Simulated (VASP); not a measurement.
Write the native input for VASP 6.6.1 that does the following.

- Task: relaxation of volume and atoms at fixed shape
- Functional: PBEsol
- Potentials or basis: VASP PAW PBE potentials, release 64 (Si, Ge_d)
- Cutoff: 550 eV
- k mesh: 1 × 1 × 1, shifted
- Occupations: fermi-dirac, width 0.05 eV
- Spin: no spin polarisation
- Dipole correction: no
- Further INCAR settings: LREAL = Auto; ALGO = Normal; EDIFF = 1e-07; ISYM = -1; IBRION = 2; EDIFFG = -0.03; NSW = 100; ISIF = 8

The structure of Si7Ge lies in POSCAR:

```
Si7Ge
1.0
   10.9238520000      0.0000000000      0.0000000000
    0.0000000000     10.9238520000      0.0000000000
    0.0000000000      0.0000000000     10.9238520000
Si Ge
56 8
Direct
    0.9997690000      0.0006660000      0.0033690000
    0.9970830000      0.0004010000      0.4992950000
    0.0007200000      0.4993720000      0.9999970000
    0.9993960000      0.5019270000      0.5014890000
    0.5003960000      0.0003510000      0.4987140000
    0.4957430000      0.4999570000      0.4982600000
    0.1249320000      0.1267470000      0.1239170000
    0.1251500000      0.1222650000      0.6238730000
    0.1298630000      0.6266950000      0.1238570000
    0.1255050000      0.6254120000      0.6248120000
    0.6269780000      0.1259920000      0.1245100000
    0.6254030000      0.6255110000      0.1240330000
    0.6239780000      0.6212240000      0.6271380000
    0.2481830000      0.2527050000      0.0016730000
    0.2526600000      0.2525880000      0.5023330000
    0.2488100000      0.7503080000      0.0038720000
    0.2501540000      0.7518520000      0.4998260000
    0.7478260000      0.2504300000      0.0032860000
    0.7488430000      0.7508800000      0.9975180000
    0.7505940000      0.7508320000      0.4993340000
    0.3755380000      0.3755030000      0.1240430000
    0.3731460000      0.3757320000      0.6238560000
    0.3737060000      0.8759430000      0.1244210000
    0.3768720000      0.8780000000      0.6268420000
    0.8762730000      0.3717020000      0.1235900000
    0.8745050000      0.3737220000      0.6246280000
    0.8715820000      0.8755310000      0.6250110000
    0.2535720000      0.0003740000      0.2484120000
    0.2493490000      0.0005270000      0.7515410000
    0.2510810000      0.5007020000      0.2500980000
    0.2496010000      0.5000300000      0.7517790000
    0.7523190000      0.0020230000      0.2483480000
    0.7513800000      0.9967470000      0.7475360000
    0.7525420000      0.5021770000      0.2535700000
    0.7506280000      0.5008470000      0.7508280000
    0.3741910000      0.1238220000      0.3753130000
    0.3735720000      0.1268830000      0.8771280000
    0.3760470000      0.6249290000      0.3764070000
    0.3767510000      0.6238080000      0.8741120000
    0.8740010000      0.1266150000      0.3776440000
    0.8749730000      0.1254810000      0.8729070000
    0.8732790000      0.6242920000      0.3759930000
    0.8741420000      0.6247550000      0.8754860000
    0.0033850000      0.2494910000      0.7498260000
    0.9997490000      0.7527660000      0.2498370000
    0.9986500000      0.7504480000      0.7520190000
    0.4995240000      0.2521150000      0.2483410000
    0.4990680000      0.2494200000      0.7512370000
    0.4982100000      0.7521760000      0.2487690000
    0.4991560000      0.7532530000      0.7506540000
    0.1276290000      0.3728370000      0.3754600000
    0.1272940000      0.3740930000      0.8743040000
    0.1250720000      0.8720050000      0.3753730000
    0.1253750000      0.8763750000      0.8747660000
    0.6248980000      0.3753270000      0.3768820000
    0.6265800000      0.3703840000      0.8746340000
    0.5009180000      0.9979970000      0.9980830000
    0.4978840000      0.4963500000      0.0002110000
    0.6246150000      0.1265700000      0.6225760000
    0.7497720000      0.2470960000      0.5006480000
    0.8760870000      0.8759690000      0.1264900000
    0.0000710000      0.2473490000      0.2502310000
    0.6262340000      0.8738410000      0.3709770000
    0.6217460000      0.8735470000      0.8744890000
```

One way to write it, as run:

INCAR

```
  PREC = Accurate
  ENCUT = 550
  EDIFF = 1E-7
  ISMEAR = -1
  SIGMA = 0.05
  LREAL = Auto
  LASPH = True
  NELM = 120
  ALGO = Normal
  ISIF = 8
  LWAVE = False
  LCHARG = False
  GGA = PS
  IBRION = 2
  NSW = 100
  EDIFFG = -0.03
  ISYM = -1
  GGA_COMPAT = False
  NELMIN = 4
```

KPOINTS

```
explicit points
1
Reciprocal
  0.25000000   0.25000000   0.25000000 1
```

Potentials or basis: VASP PAW PBE potentials, release 64 (Si, Ge_d).

The run is started by

```bash
$ cat potpaw_PBE.64/Si/POTCAR potpaw_PBE.64/Ge_d/POTCAR > POTCAR
$ mpirun -np 1 vasp_std > vasp.out
```

Results of the run:

* Relaxed volume: 20.35 Å³/atom
* Relaxed cell: a = 10.921 Å, b = 10.921 Å, c = 10.921 Å, α = 90.00°, β = 90.00°, γ = 90.00°
* Space group after relaxing (to 0.1 Å): P1 (No. 1)
* Energy gained by relaxing: 12.1 meV/atom
* Ionic steps: 10
* Pressure after relaxing: 0.0 GPa
* Largest force after relaxing: 0.029 eV/Å
* Band gap on the k mesh: 1.03 eV

Caveat: the PAW data sets were made with another functional, which shifts forces and pressure a little; a shifted mesh leaves out Γ, where band edges can lie.

Wall time 48 min on 1 thread of Intel(R) Xeon(R) 6975P-C (Granite Rapids), on a shared host, peak memory 1.3 GiB.
